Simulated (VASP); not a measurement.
# InTeS3 (a cell with a defect) in VASP: notebook

The runs below take InTeS3 (a cell with a defect) through single point, with PBE.

Everything below comes from runs of VASP 6.6.1. Logs are shortened: lines on timing, memory, paths and dates and some standing lists are left out, and cuts for length are marked.

## (1) The cell of the first run

The cell holds a defect, 5 atoms: a = 3.985 Å, b = 4.068 Å, c = 10.238 Å, α = 78.90°, β = 89.01°, γ = 59.47°.

## (2) Single point, PBE

INCAR reads:

```
PREC = Accurate ; ENCUT = 400
EDIFF = 1E-6 ; ISMEAR = 1
SIGMA = 0.15 ; LREAL = False
LASPH = True ; NELM = 120
ALGO = Normal ; ISIF = 2
LWAVE = False ; LCHARG = True
GGA = PE ; LELF = True
LVHAR = True ; NBANDS = 26
GGA_COMPAT = False
```

KPOINTS reads:

```
Automatic mesh
0
Gamma
  4 4 2
```

POSCAR reads:

```
InTeS3
1.0
    1.9550790000      3.4718920000      0.0259710000
   -2.0392500000      3.5204880000     -0.0136720000
   -1.9152340000      1.2068800000      9.9849690000
S Te In
3 1 1
Direct
    0.3632088543      0.2339077232      0.1637202969
    0.6940512499      0.7709291843      0.7933838291
    0.0391081644      0.9894661049      0.0133643182
    0.2370202665      0.5279887604      0.6760209280
    0.7884248519      0.4473379106      0.3316388686
```

Potentials or basis: VASP PAW PBE potentials, release 64 (S, Te, In_d).

The run is started by

```
> cat potpaw_PBE.64/S/POTCAR potpaw_PBE.64/Te/POTCAR potpaw_PBE.64/In_d/POTCAR > POTCAR
> mpirun -np 1 vasp_std > vasp.out
```

OUTCAR:

```text
PREC = Accurate
   ENCUT = 400
   EDIFF = 1E-6
   ISMEAR = 1
   LREAL = False
   LASPH = True
   NELM = 120
   ISIF = 2
   GGA = PE

 ion  position               nearest neighbor table
   1  0.363  0.234  0.164-   3 2.64   5 2.72   3 2.77   5 2.92   5 2.96
   2  0.694  0.771  0.793-   4 2.30   4 2.68   4 2.85
   3  0.039  0.989  0.013-   1 2.64   1 2.77
   4  0.237  0.528  0.676-   2 2.30   2 2.68   2 2.85
   5  0.788  0.447  0.332-   1 2.72   1 2.92   1 2.96

  LATTYP: Found a triclinic cell.
 ALAT       =     3.9846006636
 B/A-ratio  =     1.0025650366
 C/A-ratio  =     2.7732775018
 COS(alpha) =     0.0074448453
 COS(beta)  =     0.3765964407
 COS(gamma) =     0.4800634375

  Lattice vectors:

 A1 = (  -1.9550790000,  -3.4718920000,  -0.0259710000)
 A2 = (  -3.9943290000,   0.0485960000,  -0.0396430000)
 A3 = (  -0.0398450000,  -4.6787720000, -10.0109400000)

Analysis of symmetry for initial positions (statically):
=====================================================================
 Subroutine PRICEL returns:
 Original cell was already a primitive cell.

 Routine SETGRP: Setting up the symmetry group for a
 triclinic supercell.

 Subroutine GETGRP returns: Found  1 space group operations
 (whereof  1 operations were pure point group operations)
 out of a pool of  2 trial point group operations.

The static configuration has the point symmetry C_1 .

Analysis of symmetry for dynamics (positions and initial velocities):
=====================================================================
 Subroutine PRICEL returns:
 Original cell was already a primitive cell.

 Routine SETGRP: Setting up the symmetry group for a
 triclinic supercell.

 Subroutine GETGRP returns: Found  1 space group operations
 (whereof  1 operations were pure point group operations)
 out of a pool of  2 trial point group operations.

The dynamic configuration has the point symmetry C_1 .

 Subroutine INISYM returns: Found  1 space group operations
 (whereof  1 operations are pure point group operations),
 and found     1 'primitive' translations

----------------------------------------------------------------------------------------

                                     Primitive cell

  volume of cell :     139.6534

  direct lattice vectors                    reciprocal lattice vectors
     1.955079000  3.471892000  0.025971000     0.251826824  0.145990272  0.030657537
    -2.039250000  3.520488000 -0.013672000    -0.248009702  0.140140865 -0.064509947
    -1.915234000  1.206880000  9.984969000    -0.000994593 -0.000187833  0.099982465

  length of vectors
     3.984600664  4.068484146 10.238373237     0.292694027  0.292078428  0.099987588

  position of ions in fractional coordinates (direct lattice)
     0.363208854  0.233907723  0.163720297
     0.694051250  0.770929184  0.793383829
     0.039108164  0.989466105  0.013364318
     0.237020266  0.527988760  0.676020928
     0.788424852  0.447337911  0.331638869

  ion indices of the primitive-cell ions
   primitive index   ion index
                 1           1
                 2           2
                 3           3
                 4           4
                 5           5

----------------------------------------------------------------------------------------

 KPOINTS: Automatic mesh

Automatic generation of k-mesh.
 Grid dimensions read from file:
 generate k-points for:    4    4    2

 Generating k-lattice:

  Cartesian coordinates                     Fractional coordinates (reciprocal lattice)
     0.062956706  0.036497568  0.007664384     0.250000000 -0.000000000 -0.000000000
    -0.062002426  0.035035216 -0.016127487     0.000000000  0.250000000 -0.000000000
    -0.000497297 -0.000093917  0.049991232     0.000000000  0.000000000  0.500000000

  Length of vectors
     0.073173507  0.073019607  0.049993794

  Shift w.r.t. Gamma in fractional coordinates (k-lattice)
     0.000000000  0.000000000  0.000000000

 Subroutine IBZKPT returns following result:
 ===========================================

 Found     20 irreducible k-points:

 Following reciprocal coordinates:
            Coordinates               Weight
  0.000000  0.000000  0.000000      1.000000
  0.250000  0.000000  0.000000      2.000000
  0.500000  0.000000  0.000000      1.000000
 -0.000000  0.250000  0.000000      2.000000
  0.250000  0.250000  0.000000      2.000000
  0.500000  0.250000  0.000000      2.000000
[... 12 lines left out ...]
  0.250000  0.500000  0.500000      2.000000
  0.500000  0.500000  0.500000      1.000000
   k-points           NKPTS =     20   k-points in BZ     NKDIM =     20   number of bands    NBANDS=     26
   number of dos      NEDOS =    301   number of ions     NIONS =      5
   total plane-waves  NPLWV =  54880
   dimension x,y,z NGX =    28 NGY =   28 NGZ =   70
   dimension x,y,z NGXF=    56 NGYF=   56 NGZF=  140
   ions per type =               3   1   1
   NGX,Y,Z   is equivalent  to a cutoff of  11.68, 11.44, 11.37 a.u.
   NGXF,Y,Z  is equivalent  to a cutoff of  23.36, 22.88, 22.73 a.u.
 SYSTEM =  unknown system
   PREC   = accura    normal or accurate (medium, high low for compatibility)
   ISTART =      0    job   : 0-new  1-cont  2-samecut
   ICHARG =      2    charge: 1-file 2-atom 10-const
   ISPIN  =      1    spin polarized calculation?
   LNONCOLLINEAR =      F non collinear calculations
   LSORBIT =      F    spin-orbit coupling
   LASPH  =      T    aspherical Exc in radial PAW
   ENCUT  =  400.0 eV  29.40 Ry    5.42 a.u.   6.50  6.63 16.70*2*pi/ulx,y,z
   NELM   =    120;   NELMIN=  2; NELMDL= -5     # of ELM steps
   EDIFF  = 0.1E-05   stopping-criterion for ELM
   LREAL  =      F    real-space projection
   EDIFFG = 0.1E-04   stopping-criterion for IOM
   NSW    =      0    number of steps for IOM
   IBRION =     -1    ionic relax: 0-MD 1-quasi-New 2-CG
   NFREE  =      0    steps in history (QN), initial steepest desc. (CG)
   ISIF   =      2    stress and relaxation
   ISYM   =      2    0-nonsym 1-usesym 2-fastsym
   POTIM  = 0.5000    time-step for ionic-motion
   TEBEG  =    0.0;   TEEND  =   0.0 temperature during run
   PSTRESS=    0.0 pullay stress
   NELECT =      37.0000    total number of electrons
   NUPDOWN=      -1.0000    fix difference up-down
   EMIN   =  10.00;   EMAX   =-10.00  energy-range for DOS
   EFERMI =   0.00;   METHOD = LEGACY
   ISMEAR =     1;   SIGMA  =   0.15  broadening in eV -4-tet -1-fermi 0-gaus
   EFERMI_NEDOS =   21; number of points for ismear=-14 and -15
   IALGO  =     38    algorithm
   IMIX   =      4    mixing-type and parameters
     AMIX     =   0.40;   BMIX     =  1.00
     AMIX_MAG =   1.60;   BMIX_MAG =  1.00
  volume/ion in A,a.u.               =      27.93       188.49
  Fermi-wavevector in a.u.,A,eV,Ry     =   1.051457  1.986966 15.042088  1.105562
  Thomas-Fermi vector in A             =   2.186501
   LORBIT       =      0    0 simple, 1 ext, 2 COOP (PROOUT), +10 PAW based schemes
   GGA     = PE    functional components
   LHFCALC =     F    Hartree Fock is set to
   AEXX    =    0.0000 exact exchange contribution
   IVDW    =     0    specifies the selected vdW correction
   LEPSILON=     F    determine dielectric tensor
   LRPA    =     F    only Hartree local field effects (RPA)
 non-spin polarized calculation
 Methfessel and Paxton  Order N= 1 SIGMA  =   0.15
  energy-cutoff  :      400.00
  volume of cell :      139.65
 maximum number of plane-waves:      2578
 NGX is ok and might be reduce to    28
   NGX = 13   NGY = 13   NGZ = 33

 number of electron      36.9999996 magnetization

 Free energy of the ion-electron system (eV)
  ---------------------------------------------------
  ext. energy  EPLUGINS =         0.00000000
  ---------------------------------------------------
  free energy    TOTEN  =       -15.30540635 eV

  energy without entropy =      -15.29585517  energy(sigma->0) =      -15.30222262

 E-fermi :   4.3020     XC(G=0):  -8.9185

 val. band max:        4.2951151644   @ k =   0.5000   0.0000   0.0000
 cond. band min:       4.3324833928   @ k =  -0.0000   0.2500   0.0000
 fundamental gap:      0.0373682284
 Fermi energy:         4.3020250172

 k-point     1 :       0.0000    0.0000    0.0000
  band No.  band energies     occupation
      1     -11.2897      2.00000
      2      -9.9768      2.00000
      3      -9.9624      2.00000
      4      -9.9426      2.00000
      5      -9.9172      2.00000
      6      -9.9061      2.00000
[... 18 lines left out ...]
     25      10.0778      0.00000
     26      10.3847      0.00000

 k-point     2 :       0.2500    0.0000    0.0000
  band No.  band energies     occupation
      1     -10.7151      2.00000
      2     -10.0464      2.00000
      3      -9.9649      2.00000
      4      -9.9524      2.00000
      5      -9.9110      2.00000
      6      -9.8910      2.00000
[... 18 lines left out ...]
     25       9.1678      0.00000
     26       9.5825      0.00000

 k-point     3 :       0.5000    0.0000    0.0000
  band No.  band energies     occupation
      1     -10.1081      2.00000
      2      -9.9766      2.00000
      3      -9.9488      2.00000
      4      -9.8876      2.00000
      5      -9.8656      2.00000
      6      -9.6750      2.00000
[... 18 lines left out ...]
     25       9.1023      0.00000
     26       9.4015      0.00000

 k-point     4 :      -0.0000    0.2500    0.0000
  band No.  band energies     occupation
      1     -10.8238      2.00000
      2     -10.0409      2.00000
      3      -9.9482      2.00000
      4      -9.9388      2.00000
      5      -9.9339      2.00000
      6      -9.8907      2.00000
[... 18 lines left out ...]
     25       9.5787      0.00000
     26       9.9990      0.00000
[... 380 lines left out ...]
      1     -10.1347      2.00000
      2     -10.0904      2.00000
      3      -9.9531      2.00000
      4      -9.9376      2.00000
      5      -9.9203      2.00000
      6      -9.8646      2.00000
[... 18 lines left out ...]
     25       9.3333      0.00000
     26       9.8262      0.00000

 k-point    19 :       0.2500    0.5000    0.5000
  band No.  band energies     occupation
      1     -10.2754      2.00000
      2     -10.0801      2.00000
      3      -9.9448      2.00000
      4      -9.9219      2.00000
      5      -9.9174      2.00000
      6      -9.8979      2.00000
[... 18 lines left out ...]
     25       9.1229      0.00000
     26       9.8177      0.00000

 k-point    20 :       0.5000    0.5000    0.5000
  band No.  band energies     occupation
      1     -10.3606      2.00000
      2     -10.0990      2.00000
      3      -9.9395      2.00000
      4      -9.9228      2.00000
      5      -9.9167      2.00000
      6      -9.8777      2.00000
[... 18 lines left out ...]
     25       9.3011      0.00000
     26      10.2962      0.00000

------------------------ aborting loop because EDIFF is reached ----------------------------------------

  FORCE on cell =-STRESS in cart. coord.  units (eV):
  Direction    XX          YY          ZZ          XY          YZ          ZX
  --------------------------------------------------------------------------------------
  -------------------------------------------------------------------------------------
  Total        1.4695483     -1.3005871     -2.0867397      1.1456590     -2.1832465     -1.5742296
  in kB       16.8594362    -14.9210230    -23.9401818     13.1436066    -25.0473597    -18.0603951
  external PRESSURE =      -7.3339229 kB  Pullay stress =       0.0000000 kB

 VOLUME and BASIS-vectors are now :
 -----------------------------------------------------------------------------
  energy-cutoff  :      400.00
  volume of cell :      139.65
      direct lattice vectors                 reciprocal lattice vectors
     1.955079000  3.471892000  0.025971000     0.251826824  0.145990272  0.030657537
    -2.039250000  3.520488000 -0.013672000    -0.248009702  0.140140865 -0.064509947
    -1.915234000  1.206880000  9.984969000    -0.000994593 -0.000187833  0.099982465

 POSITION                                       TOTAL-FORCE (eV/Angst)
 -----------------------------------------------------------------------------------
     -0.08046      2.28208      1.64098        -0.343558     -1.257736      0.654015
     -1.73471      6.08124      7.92940        -0.139868      0.210703      1.827888
     -1.96691      3.63531      0.12093         0.324121      1.072372     -0.289917
     -1.90805      3.49756      6.74899         0.189952     -0.100574     -1.505270
     -0.00597      4.71242      3.32576        -0.030648      0.075235     -0.686715
 -----------------------------------------------------------------------------------
    total drift:                                0.000191     -0.000909      0.000437

  FREE ENERGIE OF THE ION-ELECTRON SYSTEM (eV)
  ---------------------------------------------------
  free  energy   TOTEN  =       -15.3054063529 eV

  energy  without entropy=      -15.2958551659  energy(sigma->0) =      -15.30222262
```

It took 1.9 min on 1 thread of Intel Xeon 8259CL, shared host; peak memory 0.24 GiB.

What came out:

| Property | Result |
| --- | --- |
| Free energy | -15.3054 eV |
| Pressure | -0.7 GPa |
| Largest force | 1.845 eV/Å |

Forces on the atoms (eV/Å):
```
S   -0.344 -1.258  0.654
S   -0.140  0.211  1.828
S    0.324  1.072 -0.290
Te   0.190 -0.101 -1.505
In  -0.031  0.075 -0.687
```

Stress tensor (GPa, compression positive):
```
 1.69  1.31 -1.81
 1.31 -1.49 -2.50
-1.81 -2.50 -2.39
```

Caveat: the k points lie up to 0.46 Å⁻¹ apart; spin-orbit coupling is left out, which moves the levels of the heavy elements.

## (3) Single point, PBE

INCAR reads:

```
SYSTEM = InTeS3
PREC     = Accurate       ! precision mode
ENCUT    = 400            ! plane-wave cutoff, eV
EDIFF    = 1E-6           ! SCF threshold, eV
ISMEAR   = 1              ! smearing method
SIGMA    = 0.15           ! smearing width, eV
LREAL    = .FALSE.        ! projectors in reciprocal space
LASPH    = .TRUE.         ! aspherical terms in the spheres
NELM     = 120            ! most SCF steps
ALGO     = Normal         ! electronic algorithm
ISIF     = 2              ! what is computed and relaxed
LWAVE    = .FALSE.        ! write WAVECAR
LCHARG   = .FALSE.        ! write CHGCAR
GGA      = PE             ! functional
NBANDS   = 26             ! bands
GGA_COMPAT= .FALSE.
```

KPOINTS reads:

```
regular mesh
0
G
  4 4 2
  0 0 0
```

POSCAR reads:

```
InTeS3
1.0
    1.9550790000      3.4718920000      0.0259710000
   -2.0392500000      3.5204880000     -0.0136720000
   -1.9152340000      1.2068800000      9.9849690000
S Te In
3 1 1
Direct
    0.2949678504      0.2416843569      0.1586368168
    0.7298281099      0.7724523350      0.8184943391
    0.0561800395      1.0280231194      0.0097498630
    0.2384439765      0.5456342336      0.6739945094
    0.7912836338      0.4270497914      0.3290285826
```

Potentials or basis: VASP PAW PBE potentials, release 64 (S, Te, In_d).

The run is started by

```
> cat potpaw_PBE.64/S/POTCAR potpaw_PBE.64/Te/POTCAR potpaw_PBE.64/In_d/POTCAR > POTCAR
> mpirun -np 1 vasp_std > vasp.out
```

Wall time 1.7 min (1 thread of Intel Xeon 8259CL, shared host); peak memory 0.24 GiB.

Results (log left out):

```yaml
Free_energy: -16.2303 eV
Pressure: -2.0 GPa
Largest_force: 1.538 eV/Å
```

Forces on the atoms (eV/Å):
```
S    0.582 -1.276 -0.409
S    0.193  0.085  0.591
S   -0.199  1.508  0.227
Te  -0.090 -0.119 -0.346
In  -0.486 -0.198 -0.063
```

Stress tensor (GPa, compression positive):
```
 0.04  2.10 -1.48
 2.10 -3.14 -3.06
-1.48 -3.06 -3.00
```

Levels at points of the mesh, in eV from the Fermi level:
```
           k point  band 17  band 18  band 19  band 20  band 21  band 22
(0.00, 0.00, 0.00)    -0.77    -0.61    -0.46    -0.07     1.49     2.01
(0.50, 0.00, 0.00)    -1.43    -0.58     0.18     0.71     1.54     2.27
(0.00, 0.50, 0.00)    -1.34    -0.94    -0.25     0.67     1.77     2.63
(0.50, 0.50, 0.00)    -0.97    -0.65    -0.13     0.86     1.59     2.13
(0.00, 0.00, 0.50)    -0.89    -0.74    -0.40     0.01     1.48     2.12
(0.50, 0.00, 0.50)    -1.58    -0.33    -0.04     1.11     1.50     1.91
(0.00, 0.50, 0.50)    -1.25    -1.10    -0.53     1.45     1.84     2.39
(0.50, 0.50, 0.50)    -1.29    -0.32     0.06     0.32     1.14     2.30
```

Caveat: the k points lie up to 0.46 Å⁻¹ apart; spin-orbit coupling is left out, which moves the levels of the heavy elements.

## (4) Single point, PBE

INCAR reads:

```
  PREC = Accurate
  ENCUT = 400
  EDIFF = 1E-6
  ISMEAR = 1
  SIGMA = 0.15
  LREAL = False
  LASPH = True
  NELM = 120
  ALGO = Normal
  ISIF = 2
  LWAVE = False
  LCHARG = False
  GGA = PE
  NBANDS = 26
  GGA_COMPAT = False
```

KPOINTS reads:

```
regular mesh
0
Gamma
  4 4 2
```

POSCAR reads:

```
InTeS3
1.0
    1.9550790000      3.4718920000      0.0259710000
   -2.0392500000      3.5204880000     -0.0136720000
   -1.9152340000      1.2068800000      9.9849690000
S Te In
3 1 1
Direct
    0.2496619237      0.1907176728      0.1545078930
    0.7760130123      0.7541714283      0.8502097701
    0.0749810834      1.0743171588      0.0033790521
    0.2355870511      0.5616360094      0.6694388592
    0.7866072386      0.4064751410      0.3246584292
```

The run is started by

```
> cat potpaw_PBE.64/S/POTCAR potpaw_PBE.64/Te/POTCAR potpaw_PBE.64/In_d/POTCAR > POTCAR
> mpirun -np 1 vasp_std > vasp.out
```

Wall time 1.8 min (1 thread of Intel Xeon 8259CL, shared host); peak memory 0.24 GiB.

The run converged. Its results:

```
Free energy   : -16.3473 eV
Pressure      : 1.0 GPa
Largest force : 2.290 eV/Å
```

Forces in eV/Å, atoms in the order of the input:
```
S    0.842  1.708  1.272
S    0.788 -0.404 -1.236
S   -0.311 -0.602 -1.593
Te  -0.334 -0.253  0.634
In  -0.985 -0.449  0.924
```

Stress tensor (GPa, compression positive):
```
-0.78  1.99 -2.25
 1.99  0.89  2.76
-2.25  2.76  2.92
```

Levels at points of the mesh, in eV from the Fermi level:
| k point | band 15 | band 16 | band 17 | band 18 | band 19 | band 20 | band 21 | band 22 |
| --- | --- | --- | --- | --- | --- | --- | --- | --- |
| (0.00, 0.00, 0.00) | -1.98 | -1.40 | -0.96 | -0.38 | 0.16 | 0.42 | 1.81 | 3.08 |
| (0.50, 0.00, 0.00) | -2.97 | -2.25 | -1.21 | -0.74 | 0.13 | 0.82 | 1.55 | 2.30 |
| (0.00, 0.50, 0.00) | -2.72 | -1.70 | -1.01 | -0.82 | -0.29 | 0.63 | 1.87 | 2.62 |
| (0.50, 0.50, 0.00) | -2.81 | -2.17 | -0.98 | -0.57 | -0.06 | 1.11 | 1.35 | 1.85 |
| (0.00, 0.00, 0.50) | -1.99 | -1.56 | -0.78 | -0.50 | 0.17 | 0.44 | 1.94 | 2.91 |
| (0.50, 0.00, 0.50) | -2.98 | -2.38 | -1.05 | -0.28 | 0.01 | 0.74 | 1.17 | 2.39 |
| (0.00, 0.50, 0.50) | -2.30 | -1.77 | -1.62 | -0.95 | -0.37 | 1.30 | 2.05 | 2.44 |
| (0.50, 0.50, 0.50) | -2.67 | -1.74 | -1.11 | -0.32 | -0.13 | 0.30 | 1.51 | 2.05 |

Caveat: the k points lie up to 0.46 Å⁻¹ apart; spin-orbit coupling is left out, which moves the levels of the heavy elements.
